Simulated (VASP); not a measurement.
A run of VASP 6.6.1 is set up as follows.

Contents of INCAR:

```
PREC = Accurate
ENCUT = 600
EDIFF = 1E-8
ISMEAR = 0
SIGMA = 0.01
LREAL = False
LASPH = True
NELM = 80
ALGO = Normal
ISIF = 3
LWAVE = False
LCHARG = False
GGA = PS
NBANDS = 20
IBRION = 6
NFREE = 2
POTIM = 0.015
NSW = 1
```

The input KPOINTS:

```
Automatic mesh
0
Gamma
  6 6 6
```

Contents of POSCAR:

```
CdF2
1.0
    0.0000000000      2.6838709449      2.6838709449
    2.6838709449      0.0000000000      2.6838709449
    2.6838709449      2.6838709449      0.0000000000
Cd F
1 2
Direct
    0.0000000000      0.0000000000      0.0000000000
    0.2500000000      0.2500000000      0.2500000000
    0.7500000000      0.7500000000      0.7500000000
```

Potentials or basis: VASP PAW PBE potentials, release 64 (Cd, F).

Run with:

```bash
$ cat potpaw_PBE.64/Cd/POTCAR potpaw_PBE.64/F/POTCAR > POTCAR
$ mpirun -np 1 vasp_std > vasp.out
```

Question: What does it give for the elastic constants C11, C12, C44?

Answer: 190, 80, 23 GPa.

Question: Predict the Voigt bulk modulus.

Answer: 117 GPa.

Question: What does it give for the highest phonon frequency at Γ, LO-TO splitting left out?

Answer: 311 cm⁻¹.

Clamped-ion elastic tensor (GPa):
```
190  80  80   0   0   0
 80 190  80   0   0   0
 80  80 190   0   0   0
  0   0   0  30   0   0
  0   0   0   0  30   0
  0   0   0   0   0  30
```

On the elastic constants: the cell is under a pressure of 1.7 GPa, the mean of the first three numbers on the first "in kB" line of OUTCAR. VASP's IBRION = 6 tables leave the pressure out of the nine constants of the upper-left block (C11, C12, …, C33). This is a convention, and it matters only for a stressed cell: the moduli and the test of stability need the slopes of stress against strain, which include it. So 1.7 GPa was added to those nine, and the others, such as C44, are unchanged. That makes C11 190 GPa in place of 188, and the Voigt bulk modulus 117 GPa in place of 115.

Caveat: the cell is under stress, which shifts elastic constants; the PAW data sets were made with another functional, which shifts forces and pressure a little.

The PBEsol elastic-constant run behind this (3 atoms in its input) needed 4.5 min of wall time on one MPI rank of AMD EPYC 9R45 (Zen 5). The host was shared with other jobs, which can slow a run.
